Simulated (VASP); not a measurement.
A run of VASP 6.6.1 is set up as follows.

INCAR

```
PREC = Accurate
ENCUT = 500
EDIFF = 1E-8
ISMEAR = 0
SIGMA = 0.01
LREAL = False
LASPH = True
NELM = 120
ALGO = Normal
ISIF = 3
LWAVE = False
LCHARG = False
GGA = PS
NBANDS = 16
IBRION = 6
NFREE = 2
POTIM = 0.015
NSW = 1
GGA_COMPAT = False
```

File KPOINTS:

```
regular mesh
0
Gamma
  6 6 6
```

Contents of POSCAR:

```
AgBr
1.0
    0.0000000000      2.7140689236      2.7140689236
    2.7140689236      0.0000000000      2.7140689236
    2.7140689236      2.7140689236      0.0000000000
Ag Br
1 1
Direct
    0.0000000000      0.0000000000      0.0000000000
    0.5000000000      0.5000000000      0.5000000000
```

Potentials or basis: VASP PAW PBE potentials, release 64 (Ag, Br).

Launch:

```console
$ cat potpaw_PBE.64/Ag/POTCAR potpaw_PBE.64/Br/POTCAR > POTCAR
$ mpirun -np 1 vasp_std > vasp.out
```

Task: What does it give for the elastic constants C11, C12, C44?

Result: 172, 66, 2 GPa.

Task: Estimate the Voigt bulk modulus.

Result: 102 GPa.

Task: Estimate the highest phonon frequency at Γ, LO-TO splitting left out.

Result: 134 cm⁻¹.

Clamped-ion elastic tensor (GPa):
```
172  66  66   0   0   0
 66 172  66   0   0   0
 66  66 172   0   0   0
  0   0   0   2   0   0
  0   0   0   0   2   0
  0   0   0   0   0   2
```

On the elastic constants: the cell is under a pressure of 10.0 GPa, the mean of the first three numbers on OUTCAR's first "in kB" line. By convention, VASP's IBRION = 6 tables give the curvature of the energy in logarithmic strain, while the moduli and stability follow from the slopes of stress against strain. In a stressed cell the two differ by the pressure in the nine constants of the upper-left block (C11, C12, …, C33). So 10.0 GPa was added to those nine, and the others, such as C44, are unchanged. That makes C11 172 GPa in place of 162, and the Voigt bulk modulus 102 GPa in place of 92.

Caveat: the cell is under stress, which shifts elastic constants; the PAW data sets were made with another functional, which shifts forces and pressure a little.

The PBEsol elastic-constant run behind this (2 atoms in its input) needed 3.2 min on one MPI rank of Intel Xeon 6975P-C (Granite Rapids). The host was shared with other jobs, which can slow a run.
